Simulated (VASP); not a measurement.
Here is a VASP 6.6.1 calculation.

File INCAR:

```
PREC = Accurate
ENCUT = 400
EDIFF = 1E-6
ISMEAR = 0
SIGMA = 0.03
LREAL = False
LASPH = True
NELM = 120
ALGO = Normal
ISIF = 2
LWAVE = False
LCHARG = False
LDIPOL = True
IDIPOL = 3
DIPOL = 0.5 0.5 0.284
GGA = PS
IVDW = 12
NBANDS = 20
GGA_COMPAT = False
NELMDL = -8
```

File KPOINTS:

```
regular mesh
0
Gamma
  12 12 1
```

POSCAR

```
WSe2
1.0
    3.2404359156      0.0000000000      0.0000000000
   -1.6202179578      2.8062998223      0.0000000000
    0.0000000000      0.0000000000     30.5199999966
Se W
2 1
Direct
    0.6666666667      0.3333333333      0.2293367514
    0.6666666667      0.3333333333      0.3394705881
    0.3333333333      0.6666666667      0.2844036698
```

Potentials or basis: VASP PAW PBE potentials, release 64 (Se, W_sv).

Command:

```sh
$ cat potpaw_PBE.64/Se/POTCAR potpaw_PBE.64/W_sv/POTCAR > POTCAR
$ mpirun -np 1 vasp_std > vasp.out
```

Estimate the band gap on the k mesh.

1.65 eV (least direct gap 1.81 eV).

Predict the dispersion energy per atom.

-0.292 eV.

What does it give for the largest force?

0.066 eV/Å.

Forces in eV/Å, atoms in the order of the input:
```
Se   0.000  0.000 -0.066
Se   0.000  0.000  0.066
W    0.000  0.000  0.000
```

Caveat: the PAW data sets were made with another functional, which shifts forces and pressure a little; spin-orbit coupling is left out, which moves the levels of the heavy elements.

Cost: the PBEsol+D3(BJ) single point behind this (3 atoms in its input) needed 2 min of wall time on one MPI rank of Intel Xeon (Emerald Rapids). The host was shared, so the time is rough.
